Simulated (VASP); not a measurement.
# LiBr3 (Pm-3m) in VASP: single point with PBE

Aim: the single point of LiBr3 with PBE.

Everything below comes from runs of VASP 6.6.1. Logs are shortened: lines on timing, memory, paths and dates and some standing lists are left out, and cuts for length are marked.

## Step 1: The cell of the first run

Symmetry: Pm-3m, No. 221, cubic system. The conventional cell has a = 4.712 Å, b = 4.712 Å, c = 4.712 Å, α = 90.00°, β = 90.00°, γ = 90.00°. Li (site symmetry m-3m) has 12 Br at 3.33 Å within 4.4 Å. Br (site symmetry 4/mmm) has 4 Li at 3.33 Å and 8 Br at 3.33 Å within 4.4 Å.

The cell was generated, and may not be a known phase.

## Step 2: Single point, PBE

File INCAR:

```
  ALGO = Normal
  EDIFF = 1E-6
  ENCUT = 750
  GGA = PE
  GGA_COMPAT = F
  ISIF = 2
  ISMEAR = 0
  LASPH = T
  LCHARG = F
  LREAL = F
  LWAVE = F
  NBANDS = 20
  NELM = 120
  PREC = Accurate
  SIGMA = 0.1
```

File KPOINTS:

```
k-points
0
Gamma
  4 4 4
```

File POSCAR:

```
LiBr3
1.0
    4.7120873900      0.0000000000      0.0000000000
    0.0000000000      4.7120873900      0.0000000000
    0.0000000000      0.0000000000      4.7120873900
Li Br
1 3
Direct
    0.0000000000      0.0000000000      0.0000000000
    0.0000000000      0.5000000000      0.5000000000
    0.5000000000      0.5000000000      0.0000000000
    0.5000000000      0.0000000000      0.5000000000
```

Potentials or basis: VASP PAW PBE potentials, release 64 (Li_sv, Br).

Run with:

```bash
$ cat potpaw_PBE.64/Li_sv/POTCAR potpaw_PBE.64/Br/POTCAR > POTCAR
$ mpirun -np 1 vasp_std > vasp.out
```

OUTCAR:

```text
EDIFF = 1E-6
   ENCUT = 750
   GGA = PE
   ISIF = 2
   ISMEAR = 0
   LASPH = T
   LREAL = F
   NELM = 120
   PREC = Accurate

 ion  position               nearest neighbor table
   1  0.000  0.000  0.000-
   2  0.000  0.500  0.500-
   3  0.500  0.500  0.000-
   4  0.500  0.000  0.500-

  LATTYP: Found a simple cubic cell.
 ALAT       =     4.7120873900

  Lattice vectors:

 A1 = (   4.7120873900,   0.0000000000,   0.0000000000)
 A2 = (   0.0000000000,   4.7120873900,   0.0000000000)
 A3 = (   0.0000000000,   0.0000000000,   4.7120873900)

Analysis of symmetry for initial positions (statically):
=====================================================================
 Subroutine PRICEL returns:
 Original cell was already a primitive cell.

 Routine SETGRP: Setting up the symmetry group for a
 simple cubic supercell.

 Subroutine GETGRP returns: Found 48 space group operations
 (whereof 48 operations were pure point group operations)
 out of a pool of 48 trial point group operations.

The static configuration has the point symmetry O_h .

Analysis of symmetry for dynamics (positions and initial velocities):
=====================================================================
 Subroutine PRICEL returns:
 Original cell was already a primitive cell.

 Routine SETGRP: Setting up the symmetry group for a
 simple cubic supercell.

 Subroutine GETGRP returns: Found 48 space group operations
 (whereof 48 operations were pure point group operations)
 out of a pool of 48 trial point group operations.

The dynamic configuration has the point symmetry O_h .

 Subroutine INISYM returns: Found 48 space group operations
 (whereof 48 operations are pure point group operations),
 and found     1 'primitive' translations

----------------------------------------------------------------------------------------

                                     Primitive cell

  volume of cell :     104.6261

  direct lattice vectors                    reciprocal lattice vectors
     4.712087390  0.000000000  0.000000000     0.212220173  0.000000000  0.000000000
     0.000000000  4.712087390  0.000000000     0.000000000  0.212220173  0.000000000
     0.000000000  0.000000000  4.712087390     0.000000000  0.000000000  0.212220173

  length of vectors
     4.712087390  4.712087390  4.712087390     0.212220173  0.212220173  0.212220173

  position of ions in fractional coordinates (direct lattice)
     0.000000000  0.000000000  0.000000000
     0.000000000  0.500000000  0.500000000
     0.500000000  0.500000000  0.000000000
     0.500000000  0.000000000  0.500000000

  ion indices of the primitive-cell ions
   primitive index   ion index
                 1           1
                 2           2
                 3           3
                 4           4

----------------------------------------------------------------------------------------

 KPOINTS: k-points

Automatic generation of k-mesh.
 Grid dimensions read from file:
 generate k-points for:    4    4    4

 Generating k-lattice:

  Cartesian coordinates                     Fractional coordinates (reciprocal lattice)
     0.053055043  0.000000000  0.000000000     0.250000000  0.000000000  0.000000000
     0.000000000  0.053055043  0.000000000     0.000000000  0.250000000  0.000000000
     0.000000000  0.000000000  0.053055043     0.000000000  0.000000000  0.250000000

  Length of vectors
     0.053055043  0.053055043  0.053055043

  Shift w.r.t. Gamma in fractional coordinates (k-lattice)
     0.000000000  0.000000000  0.000000000

 Subroutine IBZKPT returns following result:
 ===========================================

 Found     10 irreducible k-points:

 Following reciprocal coordinates:
            Coordinates               Weight
  0.000000  0.000000  0.000000      1.000000
  0.250000  0.000000  0.000000      6.000000
  0.500000  0.000000  0.000000      3.000000
  0.250000  0.250000  0.000000     12.000000
  0.500000  0.250000  0.000000     12.000000
  0.500000  0.500000  0.000000      3.000000
  0.250000  0.250000  0.250000      8.000000
  0.500000  0.250000  0.250000     12.000000
  0.500000  0.500000  0.250000      6.000000
  0.500000  0.500000  0.500000      1.000000
   k-points           NKPTS =     10   k-points in BZ     NKDIM =     10   number of bands    NBANDS=     20
   number of dos      NEDOS =    301   number of ions     NIONS =      4
   total plane-waves  NPLWV =  74088
   dimension x,y,z NGX =    42 NGY =   42 NGZ =   42
   dimension x,y,z NGXF=    84 NGYF=   84 NGZF=   84
   ions per type =               1   3
   NGX,Y,Z   is equivalent  to a cutoff of  14.82, 14.82, 14.82 a.u.
   NGXF,Y,Z  is equivalent  to a cutoff of  29.64, 29.64, 29.64 a.u.
 SYSTEM =  unknown system
   PREC   = accura    normal or accurate (medium, high low for compatibility)
   ISTART =      0    job   : 0-new  1-cont  2-samecut
   ICHARG =      2    charge: 1-file 2-atom 10-const
   ISPIN  =      1    spin polarized calculation?
   LNONCOLLINEAR =      F non collinear calculations
   LSORBIT =      F    spin-orbit coupling
   LASPH  =      T    aspherical Exc in radial PAW
   ENCUT  =  750.0 eV  55.12 Ry    7.42 a.u.  10.52 10.52 10.52*2*pi/ulx,y,z
   NELM   =    120;   NELMIN=  2; NELMDL= -5     # of ELM steps
   EDIFF  = 0.1E-05   stopping-criterion for ELM
   LREAL  =      F    real-space projection
   EDIFFG = 0.1E-04   stopping-criterion for IOM
   NSW    =      0    number of steps for IOM
   IBRION =     -1    ionic relax: 0-MD 1-quasi-New 2-CG
   NFREE  =      0    steps in history (QN), initial steepest desc. (CG)
   ISIF   =      2    stress and relaxation
   ISYM   =      2    0-nonsym 1-usesym 2-fastsym
   POTIM  = 0.5000    time-step for ionic-motion
   TEBEG  =    0.0;   TEEND  =   0.0 temperature during run
   PSTRESS=    0.0 pullay stress
   NELECT =      24.0000    total number of electrons
   NUPDOWN=      -1.0000    fix difference up-down
   EMIN   =  10.00;   EMAX   =-10.00  energy-range for DOS
   EFERMI =   0.00;   METHOD = LEGACY
   ISMEAR =     0;   SIGMA  =   0.10  broadening in eV -4-tet -1-fermi 0-gaus
   EFERMI_NEDOS =   21; number of points for ismear=-14 and -15
   IALGO  =     38    algorithm
   IMIX   =      4    mixing-type and parameters
     AMIX     =   0.40;   BMIX     =  1.00
     AMIX_MAG =   1.60;   BMIX_MAG =  1.00
  volume/ion in A,a.u.               =      26.16       176.51
  Fermi-wavevector in a.u.,A,eV,Ry     =   1.002148  1.893785 13.664342  1.004301
  Thomas-Fermi vector in A             =   2.134616
   LORBIT       =      0    0 simple, 1 ext, 2 COOP (PROOUT), +10 PAW based schemes
   GGA     = PE    functional components
   LHFCALC =     F    Hartree Fock is set to
   AEXX    =    0.0000 exact exchange contribution
   IVDW    =     0    specifies the selected vdW correction
   LEPSILON=     F    determine dielectric tensor
   LRPA    =     F    only Hartree local field effects (RPA)
 non-spin polarized calculation
 Gauss-broadening in eV      SIGMA  =   0.10
  energy-cutoff  :      750.00
  volume of cell :      104.63
 maximum number of plane-waves:      4945
   NGX = 21   NGY = 21   NGZ = 21

 number of electron      23.9999989 magnetization

 Free energy of the ion-electron system (eV)
  ---------------------------------------------------
  ext. energy  EPLUGINS =         0.00000000
  ---------------------------------------------------
  free energy    TOTEN  =        -7.74362601 eV

  energy without entropy =       -7.71666983  energy(sigma->0) =       -7.73014792

 E-fermi :   1.0467     XC(G=0):  -8.4250

 val. band max:        0.9698483174   @ k =   0.5000   0.2500   0.0000
 cond. band min:       1.0740502269   @ k =   0.5000   0.2500   0.2500
 fundamental gap:      0.1042019095
 Fermi energy:         1.0466774237

 k-point     1 :       0.0000    0.0000    0.0000
  band No.  band energies     occupation
      1     -45.7357      2.00000
      2     -13.8252      2.00000
      3     -12.3023      2.00000
      4     -12.3023      2.00000
      5      -2.5121      2.00000
      6      -2.5121      2.00000
[... 12 lines left out ...]
     19       9.2682      0.00000
     20       9.2682      0.00000

 k-point     2 :       0.2500    0.0000    0.0000
  band No.  band energies     occupation
      1     -45.7357      2.00000
      2     -13.6562      2.00000
      3     -12.5295      2.00000
      4     -12.2904      2.00000
      5      -2.2577      2.00000
      6      -2.2577      2.00000
[... 12 lines left out ...]
     19       9.1992      0.00000
     20       9.6222      0.00000

 k-point     3 :       0.5000    0.0000    0.0000
  band No.  band energies     occupation
      1     -45.7357      2.00000
      2     -13.3670      2.00000
      3     -12.8759      2.00000
      4     -12.2784      2.00000
      5      -1.8360      2.00000
      6      -1.8360      2.00000
[... 12 lines left out ...]
     19      10.2905      0.00000
     20      10.9481      0.00000

 k-point     4 :       0.2500    0.2500    0.0000
  band No.  band energies     occupation
      1     -45.7357      2.00000
      2     -13.4977      2.00000
      3     -12.5834      2.00000
      4     -12.4154      2.00000
      5      -2.5515      2.00000
      6      -1.9975      2.00000
[... 12 lines left out ...]
     19       9.8692      0.00000
     20      10.9315      0.00000

 k-point     5 :       0.5000    0.2500    0.0000
  band No.  band energies     occupation
      1     -45.7357      2.00000
      2     -13.2161      2.00000
      3     -12.8551      2.00000
      4     -12.4455      2.00000
      5      -2.3336      2.00000
      6      -2.0871      2.00000
[... 12 lines left out ...]
     19      10.8957      0.00000
     20      11.3286      0.00000

 k-point     6 :       0.5000    0.5000    0.0000
  band No.  band energies     occupation
      1     -45.7357      2.00000
      2     -12.8444      2.00000
      3     -12.8340      2.00000
      4     -12.8340      2.00000
      5      -2.7972      2.00000
      6      -2.1925      2.00000
[... 12 lines left out ...]
     19      10.9596      0.00000
     20      11.8470      0.00000

 k-point     7 :       0.2500    0.2500    0.2500
  band No.  band energies     occupation
      1     -45.7357      2.00000
      2     -13.3557      2.00000
      3     -12.5662      2.00000
      4     -12.5662      2.00000
      5      -2.8660      2.00000
      6      -1.8519      2.00000
[... 12 lines left out ...]
     19      10.2242      0.00000
     20      10.2242      0.00000

 k-point     8 :       0.5000    0.2500    0.2500
  band No.  band energies     occupation
      1     -45.7357      2.00000
      2     -13.0972      2.00000
      3     -12.8341      2.00000
      4     -12.5487      2.00000
      5      -2.7870      2.00000
      6      -2.3640      2.00000
[... 12 lines left out ...]
     19      11.2896      0.00000
     20      11.5409      0.00000

 k-point     9 :       0.5000    0.5000    0.2500
  band No.  band energies     occupation
      1     -45.7357      2.00000
      2     -12.8181      2.00000
      3     -12.8127      2.00000
      4     -12.8127      2.00000
      5      -3.0553      2.00000
      6      -2.7480      2.00000
[... 12 lines left out ...]
     19      10.7838      0.00000
     20      10.9052      0.00000

 k-point    10 :       0.5000    0.5000    0.5000
  band No.  band energies     occupation
      1     -45.7356      2.00000
      2     -12.7912      2.00000
      3     -12.7912      2.00000
      4     -12.7912      2.00000
      5      -3.5496      2.00000
      6      -2.6967      2.00000
[... 12 lines left out ...]
     19       9.7781      0.00000
     20       9.7781      0.00000

------------------------ aborting loop because EDIFF is reached ----------------------------------------

  FORCE on cell =-STRESS in cart. coord.  units (eV):
  Direction    XX          YY          ZZ          XY          YZ          ZX
  --------------------------------------------------------------------------------------
  -------------------------------------------------------------------------------------
  Total        0.2488266      0.2488266      0.2488266     -0.0000000      0.0000000      0.0000000
  in kB        3.8103726      3.8103726      3.8103726     -0.0000000      0.0000000      0.0000000
  external PRESSURE =       3.8103726 kB  Pullay stress =       0.0000000 kB

 VOLUME and BASIS-vectors are now :
 -----------------------------------------------------------------------------
  energy-cutoff  :      750.00
  volume of cell :      104.63
      direct lattice vectors                 reciprocal lattice vectors
     4.712087390  0.000000000  0.000000000     0.212220173  0.000000000  0.000000000
     0.000000000  4.712087390  0.000000000     0.000000000  0.212220173  0.000000000
     0.000000000  0.000000000  4.712087390     0.000000000  0.000000000  0.212220173

 POSITION                                       TOTAL-FORCE (eV/Angst)
 -----------------------------------------------------------------------------------
      0.00000      0.00000      0.00000         0.000000      0.000000      0.000000
      0.00000      2.35604      2.35604         0.000000      0.000000      0.000000
      2.35604      2.35604      0.00000         0.000000      0.000000      0.000000
      2.35604      0.00000      2.35604         0.000000      0.000000      0.000000
 -----------------------------------------------------------------------------------
    total drift:                                0.000000     -0.000000      0.000000

  FREE ENERGIE OF THE ION-ELECTRON SYSTEM (eV)
  ---------------------------------------------------
  free  energy   TOTEN  =        -7.7436260063 eV

  energy  without entropy=       -7.7166698265  energy(sigma->0) =       -7.73014792
```

Wall time 30 s (1 thread of Intel Xeon 8481C, shared host); peak memory 0.26 GiB.

What came out:

* Free energy: -7.7436 eV
* Pressure: 0.4 GPa
* Band gap on the k mesh: zero (bands 12 and 13 overlap by 0.46 eV)

The gap in the log of VASP goes by the Fermi energy; the results here count the filled bands.